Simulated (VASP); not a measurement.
Set up this calculation in VASP 6.6.1, as the native input.

* Task: single point
* Functional: PBE
* Potentials or basis: VASP PAW PBE potentials, release 64 (Sc_sv, As)
* Cutoff: 500 eV
* k mesh: 12 × 12 × 12
* Occupations: gaussian, width 0.1 eV
* Spin: no spin polarisation
* Dipole correction: no
* Further INCAR settings: ALGO = Normal; EDIFF = 1e-06; NBANDS = 24

The structure of ScAs4 lies in POSCAR:

```
ScAs4
1.0
   -3.7054401580      3.7054401580      1.8243708458
    3.7054401580     -3.7054401580      1.8243708458
    3.7054401580      3.7054401580     -1.8243708458
Sc As
1 4
Direct
    0.0000000000      0.0000000000      0.0000000000
    0.3553701079      0.1980135786      0.5533836865
    0.6446298921      0.8019864214      0.4466163135
    0.8019864214      0.3553701079      0.1573565293
    0.1980135786      0.6446298921      0.8426434707
```

The cell was generated, and may not be a known phase.

These files were run (other wordings do the same):

INCAR

```
SYSTEM = ScAs4
PREC = Accurate
ENCUT = 500
EDIFF = 1E-6
ISMEAR = 0
SIGMA = 0.1
LREAL = .False.
LASPH = .True.
NELM = 120
ALGO = Normal
ISIF = 2
LWAVE = .False.
LCHARG = .True.
GGA = PE
LELF = .True.
LVHAR = .True.
NBANDS = 24
GGA_COMPAT = .False.
```

KPOINTS

```
regular mesh
0
Gamma
  12 12 12
  0 0 0
```

Potentials or basis: VASP PAW PBE potentials, release 64 (Sc_sv, As).

The run is started by

```bash
$ cat potpaw_PBE.64/Sc_sv/POTCAR potpaw_PBE.64/As/POTCAR > POTCAR
$ mpirun -np 1 vasp_std > vasp.out
```

It gave:

The pressure is 0.2 GPa. The largest force is 0.050 eV/Å. The band gap on the k mesh is zero (an odd number of electrons rules out a gap without spin polarisation).

Caveat: an odd number of electrons without spin polarisation forces a metal; a magnetic or distorted state may lie lower.

It took 11 min on 1 thread of Oxide Virtual Turin-like Processor, on a shared host, peak memory 0.58 GiB.
